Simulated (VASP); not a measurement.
Input of a VASP 6.6.1 run:

The input INCAR:

```
PREC = Accurate ; ENCUT = 1340
EDIFF = 1E-6 ; ISMEAR = 0
SIGMA = 0.1 ; LREAL = F
LASPH = T ; NELM = 120
ALGO = Normal ; ISIF = 2
LWAVE = F ; LCHARG = F
GGA = PE ; NBANDS = 48
GGA_COMPAT = F
```

The input KPOINTS:

```
regular mesh
0
Gamma
  6 6 2
```

POSCAR

```
GaO
1.0
    3.0740076570      0.0000000000      0.0000000000
   -1.5370038285      2.6621687224      0.0000000000
    0.0000000000      0.0000000000     13.0772611570
Ga O
4 4
Direct
    0.3333333333      0.6666666667      0.1770000000
    0.6666666667      0.3333333333      0.6770000000
    0.3333333333      0.6666666667      0.3230000000
    0.6666666667      0.3333333333      0.8230000000
    0.3333333333      0.6666666667      0.6000000000
    0.6666666667      0.3333333333      0.1000000000
    0.3333333333      0.6666666667      0.9000000000
    0.6666666667      0.3333333333      0.4000000000
```

Potentials or basis: VASP PAW PBE potentials, release 64 (Ga_d, O_h).

Launch:

```sh
$ cat potpaw_PBE.64/Ga_d/POTCAR potpaw_PBE.64/O_h/POTCAR > POTCAR
$ mpirun -np 1 vasp_std > vasp.out
```

Question: What does it give for the pressure?

Answer: 12.6 GPa.

Question: Predict the band gap on the k mesh.

Answer: 1.53 eV (least direct gap 2.10 eV).

Question: Predict the largest force.

Answer: 13.922 eV/Å.

Stress tensor (GPa, compression positive):
```
-6.15  0.00  0.00
 0.00 -6.15  0.00
 0.00  0.00 50.09
```

Caveat: the stress differs along the axes, from -6 to 50 GPa; forces of over 1 eV/Å act on the atoms, so gaps and moduli don't describe the material at rest. A k mesh can miss the band edges.

Run time: the PBE single point behind this (8 atoms in its input) took 3.2 min on one MPI rank of AMD EPYC 9R45 (Zen 5). The host was shared, so the time is rough.
